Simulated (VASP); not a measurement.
**Al2P3: single point with PBE**

Al2P3:

```
Al P
1.0
     7.16247    0.00000    0.00000
     0.00000    7.16247    0.00000
     0.00000    0.00000    3.00165
Al P
4 6
Direct
  0.34729 0.84729 0.00000
  0.15271 0.34729 0.00000
  0.65271 0.15271 0.00000
  0.84729 0.65271 0.00000
  0.00000 0.00000 0.00000
  0.50000 0.50000 0.00000
  0.14531 0.64531 0.50000
  0.35469 0.14531 0.50000
  0.85469 0.35469 0.50000
  0.64531 0.85469 0.50000
```

```yaml
Program: VASP 6.6.1
Task: single point
Functional: PBE
Potentials_or_basis: VASP PAW PBE potentials, release 64 (Al, P)
Cutoff: 520 eV
k_mesh: 6 × 6 × 12
Occupations: gaussian, width 0.1 eV
Spin: no spin polarisation
```

```
Pressure               : -0.1 GPa
Largest force          : 0.004 eV/Å
Band gap on the k mesh : zero (bands 21 and 22 overlap by 3.64 eV)
```

Forces on the atoms (eV/Å):
```
Al   0.001  0.001  0.000
Al  -0.001  0.001  0.000
Al  -0.001 -0.001  0.000
Al   0.001 -0.001  0.000
P    0.000  0.000  0.000
P    0.000  0.000  0.000
P   -0.003 -0.003  0.000
P    0.003 -0.003  0.000
P    0.003  0.003  0.000
P   -0.003  0.003  0.000
```

Levels at points of the mesh, in eV from the Fermi level:
```csv
k point,band 17,band 18,band 19,band 20,band 21,band 22,band 23,band 24,band 25,band 26
"(0.00, 0.00, 0.00)",-0.32,-0.32,0.05,1.13,1.23,1.37,1.80,1.80,2.09,2.58
"(0.50, 0.00, 0.00)",0.51,0.51,0.94,0.94,1.75,1.75,2.64,2.64,3.22,3.22
"(0.50, 0.50, 0.00)",0.77,0.77,1.22,1.22,1.85,1.85,3.20,3.20,3.20,3.20
"(0.00, 0.00, 0.50)",-3.48,-2.61,-1.35,-0.22,0.01,0.01,0.21,0.21,1.01,1.20
"(0.50, 0.00, 0.50)",-2.05,-2.05,-1.60,-1.60,-1.34,-1.34,-0.05,-0.05,0.11,0.11
"(0.50, 0.50, 0.50)",-2.26,-2.26,-2.14,-2.14,-1.79,-1.79,-0.73,-0.73,0.07,0.07
```

Wall time 15 min on 1 thread of AMD EPYC 7R13, with other jobs on the host, peak memory 0.38 GiB.
